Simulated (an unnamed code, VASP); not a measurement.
MgCd3O: VASP beside the unnamed code

Contents of INCAR:

```
  ALGO = Normal
  EDIFF = 1E-6
  ENCUT = 840
  GGA = PE
  GGA_COMPAT = False
  ISIF = 2
  ISMEAR = 0
  ISPIN = 2
  LASPH = True
  LCHARG = False
  LORBIT = 11
  LREAL = False
  LWAVE = False
  MAGMOM = 0 0 0 0 1
  NBANDS = 50
  NELM = 200
  PREC = Accurate
  SIGMA = 0.1
```

Contents of KPOINTS:

```
k-points
0
Gamma
  4 4 4
```

Contents of POSCAR:

```
MgCd3O
1.0
    4.4877220700      0.0000000000      0.0000000000
    0.0000000000      4.4877220700      0.0000000000
    0.0000000000      0.0000000000      5.0619580200
Mg Cd O
1 3 1
Direct
    0.5000000000      0.5000000000      0.5804528200
    0.5000000000      0.0000000000      0.0426836700
    0.0000000000      0.5000000000      0.0426836700
    0.5000000000      0.5000000000      0.1263733200
    0.0000000000      0.0000000000      0.9745571500
```

Input for the unnamed code:

```yaml
crystal:
  lattice:
    - [4.48772207, 0.0, 0.0]
    - [0.0, 4.48772207, 0.0]
    - [0.0, 0.0, 5.06195802]
  atoms:
    - { symbol: Mg, position: [0.5, 0.5, 0.58045282] }
    - { symbol: Cd, position: [0.5, 0.0, 0.04268367] }
    - { symbol: Cd, position: [0.0, 0.5, 0.04268367] }
    - { symbol: Cd, position: [0.5, 0.5, 0.12637332] }
    - { symbol: O, position: [0.0, 0.0, 0.97455715], spin: 1.0 }
basis:
  ecutwfc: 420
kpoints:
  mp_grid: { grid: [4, 4, 4] }
hamiltonian:
  xc: pbe
scf:
  occupations: { method: gaussian, width: 0.1 }
  lower_state_search: "off"
output:
  forces: true
  stress: true
  eigenvalues: true
  populations: true
magnetization:
  spin_polarized: true
```

Alike in both runs: task single point; functional PBE; k mesh 4 × 4 × 4; occupations gaussian, width 0.1 eV; collinear spin.

```csv
,VASP,unnamed code
version,VASP 6.6.1,unnamed code
potentials or method,"VASP PAW PBE potentials, release 64 (Mg_sv, Cd_sv_GW, O)","scalar-relativistic, plane waves, PAW"
plane-wave cutoff (eV),840,420
valence electrons in the cell,76,76
```

```csv
,VASP,unnamed code,unnamed code less VASP
gap on the k mesh at the Fermi level (eV),none,none,-
rms of the force components (eV/Å),1.000,0.997,-0.0030
net moment per atom (μB),0.00,0.00,0.000
```

Atom by atom the forces differ by 0.003 eV/Å (rms over components). A gap of «none» marks a metal or a gap that the smearing closes. The unnamed code's warnings: seeded moment not kept.

Time and hardware:

|  | VASP | unnamed code |
| --- | --- | --- |
| wall time | not given | 62 s |
| run on | 1 core | 1 thread |
| processor | AMD EPYC 9R45 (Zen 5) | Intel Xeon at 2.5 GHz (Skylake/Cascade Lake) |
| launch command | `mpirun -np 1 vasp_std > vasp.out` | `dft run input.yaml --threads 1 --pin off --max-ram 2560MiB --backend cpu --events-out ev --progress --plain --runs-dir out` |

Each run was timed once on a host shared with other jobs, which can slow it. A run may also have computed things that aren't shown. The unnamed code was a development build.
